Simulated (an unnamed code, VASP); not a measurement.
## Two plane-wave programs on Ti6H

```
CELL_PARAMETERS angstrom
2.83217 0.00000 0.00000
0.00000 4.57954 0.00000
0.00000 0.00000 23.55109
ATOMIC_POSITIONS crystal
Ti 0.50000 0.00000 0.16984
Ti 0.00000 0.50000 0.22598
Ti 0.50000 0.00000 0.28211
Ti 0.50000 0.50000 0.33949
Ti 0.00000 0.00000 0.39402
Ti 0.50000 0.50000 0.44801
H 0.50000 0.50000 0.60384
```

Alike in both runs: task single point; functional PBE; k mesh 9 × 6 × 1; occupations gaussian, width 0.1 eV; no spin polarisation.

```csv
,VASP,unnamed code
version,VASP 6.6.1,unnamed code
potentials or method,"VASP PAW PBE potentials, release 64 (Ti_sv, H)","scalar-relativistic, plane waves, PAW"
plane-wave cutoff (eV),520,420
valence electrons in the cell,73,73
```

```csv
,VASP,unnamed code,unnamed code less VASP
gap on the k mesh at the Fermi level (eV),none,none,-
rms of the force components (eV/Å),0.200,0.200,0.0000
```

Atom by atom the forces differ by 0.004 eV/Å (rms over components). A gap of «none» marks a metal or a gap that the smearing closes. The functional is the same, so the differences come from potentials, cutoffs and numerics.

Time and hardware:

|  | VASP | unnamed code |
| --- | --- | --- |
| wall time | not given | 21 s |
| run on | 1 core | 1 thread |
| processor | Intel Xeon Platinum 8488C (Sapphire Rapids) | Arm Neoverse V2 |
| launch command | `mpirun -np 1 vasp_std > vasp.out` | `dft run input.yaml --threads 1 --pin off --max-ram 3072MiB --backend cpu --events-out ev --progress --plain --runs-dir out` |

Each time is that of a single run on a host shared with other jobs, which can slow it. A time includes anything else that the run computed. The unnamed code was a development build.
